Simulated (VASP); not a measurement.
Si7IrC8, 16 atoms in the cell. The typed cell holds 16 atoms: a = 6.163 Å, b = 6.163 Å, c = 6.163 Å, α = 60.00°, β = 60.00°, γ = 60.00°. 

```yaml
Program: VASP 6.6.1
Task: single point
Functional: PBEsol
Potentials_or_basis: VASP PAW PBE potentials, release 64 (Ir, Si, C)
Cutoff: 520 eV
k_mesh: 3 × 3 × 3
Occupations: gaussian, width 0.05 eV
Spin: collinear spin
Starting_moments: "[5.0, 0.0, 0.0, 0.0, 0.0, 0.0, 0.0, 0.0, 0.0, 0.0, 0.0, 0.0, 0.0, 0.0, 0.0, 0.0] μB"
Dipole_correction: no
Further_INCAR_settings: LREAL = Auto; ALGO = Normal; EDIFF = 1e-06; NBANDS = 52
```

Potentials or basis: VASP PAW PBE potentials, release 64 (Ir, Si, C).

The run is started by

```bash
$ cat potpaw_PBE.64/Ir/POTCAR potpaw_PBE.64/Si/POTCAR potpaw_PBE.64/C/POTCAR > POTCAR
$ mpirun -np 1 vasp_std > vasp.out
```

Hardware: 1 thread of AMD EPYC 9R45 96-Core Processor (Zen 5), with other jobs on the host.

Task: Estimate the wall time of this run.

Result: Run time: 4.9 min on 1 thread of AMD EPYC 9R45 96-Core Processor (Zen 5) (shared host), peak memory 0.45 GiB. Counts: scf iterations 16, k points 14.
